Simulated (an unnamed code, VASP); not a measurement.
# Mg3S2O: VASP beside the unnamed code

File INCAR:

```
SYSTEM = Mg3S2O
  PREC = Accurate
  ENCUT = 600
  EDIFF = 1E-7
  ISMEAR = 0
  SIGMA = 0.1
  LREAL = .FALSE.
  LASPH = .TRUE.
  NELM = 60
  ALGO = Normal
  ISIF = 3
  LWAVE = .FALSE.
  LCHARG = .FALSE.
  GGA = PE
  IBRION = 2
  NSW = 90
  EDIFFG = -0.04
```

File KPOINTS:

```
Automatic mesh
0
G
  6 6 4
  0 0 0
```

File POSCAR:

```
Mg3S2O
1.0
    4.5341261500      0.0000000000      0.0000000000
   -2.2670630700      3.9266684300      0.0000000000
    0.0000000000      0.0000000000      7.4067125700
Mg S O
3 2 1
Direct
    0.0000000000      0.0000000000      0.0000000000
    0.3333333300      0.6666666700      0.0000000000
    0.6666666700      0.3333333300      0.0000000000
    0.3333333300      0.6666666700      0.5000000000
    0.6666666700      0.3333333300      0.5000000000
    0.0000000000      0.0000000000      0.5000000000
```

Input for the unnamed code:

```yaml
crystal:
  lattice:
    - [4.53412615, 0.0, 0.0]
    - [-2.26706307, 3.92666843, 0.0]
    - [0.0, 0.0, 7.40671257]
  atoms:
    - { symbol: Mg, position: [0.0, 0.0, 0.0] }
    - { symbol: Mg, position: [0.33333333, 0.66666667, 0.0] }
    - { symbol: Mg, position: [0.66666667, 0.33333333, 0.0] }
    - { symbol: S, position: [0.33333333, 0.66666667, 0.5] }
    - { symbol: S, position: [0.66666667, 0.33333333, 0.5] }
    - { symbol: O, position: [0.0, 0.0, 0.5] }
basis:
  ecutwfc: 420
kpoints:
  mp_grid: { grid: [6, 6, 4] }
hamiltonian:
  xc: pbe
scf:
  occupations: { method: gaussian, width: 0.1 }
  lower_state_search: "off"
output:
  forces: true
  stress: true
  eigenvalues: true
relax:
  adjacent_minimum: "off"
  f_tol: 0.04
  max_steps: 70
  cell: { stress_tol: 0.4 }
```

Alike in both runs: task relaxation of cell and atoms; functional PBE; k mesh 6 × 6 × 4; occupations gaussian, width 0.1 eV; no spin polarisation.

```csv
,VASP,unnamed code
version,VASP 6.6.1,unnamed code
potentials or method,"VASP PAW PBE potentials, release 64 (Mg, S, O)","scalar-relativistic, plane waves, PAW"
plane-wave cutoff (eV),600,420
valence electrons in the cell,24,48
```

```tsv
	VASP	unnamed code	unnamed code less VASP
relaxed volume (Å³/atom)	26.66	48.75	+22.095
relaxed length of the cell vector where the two differ most in proportion (Å)	6.611	8.931	+2.3198
```

One of these differences is far larger than is usual between the two programs; its cause wasn't traced. VASP's potentials hold 24 valence electrons a cell and the unnamed code's 48, so a difference there can come from the potentials and not from the codes.

Noted on VASP's run: the volume moved by over 15 %.

Time and hardware:

- unnamed code: 7.0 min of wall time on 1 thread of an Intel Xeon at 2.5 GHz (Skylake/Cascade Lake), started by `dft run input.yaml --threads 1 --pin off --max-ram 2560MiB --backend cpu --events-out ev --progress --plain --runs-dir out`.

Each run was timed once on a shared host, so it is rough. The unnamed code's time covers its whole relaxation, of 32 steps. The unnamed code was a development build.
